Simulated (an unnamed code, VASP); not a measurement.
**Two plane-wave programs on Cu**

The input POSCAR:

```
Cu
1.0
    0.0000000000      0.0000000000      4.1298555581
    5.0610054543      0.0000000000      0.0000000000
   -2.5305027271      4.3829592921      0.0000000000
Cu
8
Direct
    0.2500000000      0.1666666667      0.3333333333
    0.2500000000      0.1666666667      0.8333333333
    0.2500000000      0.6666666667      0.3333333333
    0.2500000000      0.6666666667      0.8333333333
    0.7500000000      0.3333333333      0.1666666667
    0.7500000000      0.3333333333      0.6666666667
    0.7500000000      0.8333333333      0.1666666667
    0.7500000000      0.8333333333      0.6666666667
```

File INCAR.step1:

```
  PREC = Accurate
  ENCUT = 600
  ISMEAR = 0
  SIGMA = 0.1
  LREAL = F
  LASPH = T
  NELM = 60
  GGA = PE
  ALGO = Normal
  EDIFF = 1E-4
  LWAVE = T
  LCHARG = F
  KPAR = 4
```

INCAR.step2

```
  PREC = Accurate
  ENCUT = 600
  EDIFF = 1E-7
  ISMEAR = 0
  SIGMA = 0.1
  LREAL = F
  LASPH = T
  NELM = 60
  ALGO = Normal
  ISIF = 3
  LWAVE = F
  LCHARG = F
  METAGGA = R2SCAN
  LMIXTAU = T
  IBRION = 2
  NSW = 80
  EDIFFG = -0.015
  ISTART = 1
  KPAR = 4
```

File KPOINTS:

```
regular mesh
0
Gamma
  8 6 6
```

Input for the unnamed code:

```yaml
crystal:
  lattice:
    - [0.0, 0.0, 4.1298555581]
    - [5.0610054543, 0.0, 0.0]
    - [-2.5305027271, 4.3829592921, 0.0]
  atoms:
    - { symbol: Cu, position: [0.25, 0.1666666667, 0.3333333333] }
    - { symbol: Cu, position: [0.25, 0.1666666667, 0.8333333333] }
    - { symbol: Cu, position: [0.25, 0.6666666667, 0.3333333333] }
    - { symbol: Cu, position: [0.25, 0.6666666667, 0.8333333333] }
    - { symbol: Cu, position: [0.75, 0.3333333333, 0.1666666667] }
    - { symbol: Cu, position: [0.75, 0.3333333333, 0.6666666667] }
    - { symbol: Cu, position: [0.75, 0.8333333333, 0.1666666667] }
    - { symbol: Cu, position: [0.75, 0.8333333333, 0.6666666667] }
basis:
  ecutwfc: 500
kpoints:
  mp_grid: { grid: [8, 6, 6] }
hamiltonian:
  xc: r2scan
scf:
  occupations: { method: gaussian, width: 0.1 }
output:
  forces: true
  stress: true
  eigenvalues: true
relax:
  adjacent_minimum: "off"
  f_tol: 0.015
  max_steps: 60
  cell: { stress_tol: 0.15 }
```

Alike in both runs: task relaxation of cell and atoms; functional r2SCAN; k mesh 8 × 6 × 6; occupations gaussian, width 0.1 eV; no spin polarisation.

|  | VASP | unnamed code |
| --- | --- | --- |
| version | VASP 6.6.1 | unnamed code |
| potentials or method | VASP PAW PBE potentials, release 64 (Cu) | scalar-relativistic, plane waves, PAW |
| plane-wave cutoff (eV) | 600 | 500 |
| valence electrons in the cell | 88 | 152 |

|  | VASP | unnamed code | unnamed code less VASP |
| --- | --- | --- | --- |
| gap on the k mesh at the Fermi level, each at its own relaxed structure (eV) | none | none | - |
| relaxed volume (Å³/atom) | 11.52 | 11.46 | -0.065 |
| relaxed length of the cell vector where the two differ most in proportion (Å) | 5.072 | 5.062 | -0.0102 |

VASP's potentials were made for PBE, not for r2SCAN. A gap of «none» marks a metal or a gap that the smearing closes. VASP's potentials hold 88 valence electrons a cell and the unnamed code's 152, so a difference there can come from the potentials and not from the codes.

Cost of the runs:

- unnamed code: 175 s of wall time on 1 thread of an Intel Xeon at 2.5 GHz (Skylake/Cascade Lake), started by `dft run input.yaml --threads 1 --pin off --max-ram 2560MiB --backend cpu --events-out ev --progress --plain --runs-dir out`.

Each time is that of a single run on a shared host, so it is rough. The unnamed code's time covers its whole relaxation, of 3 steps. The unnamed code was a development build.
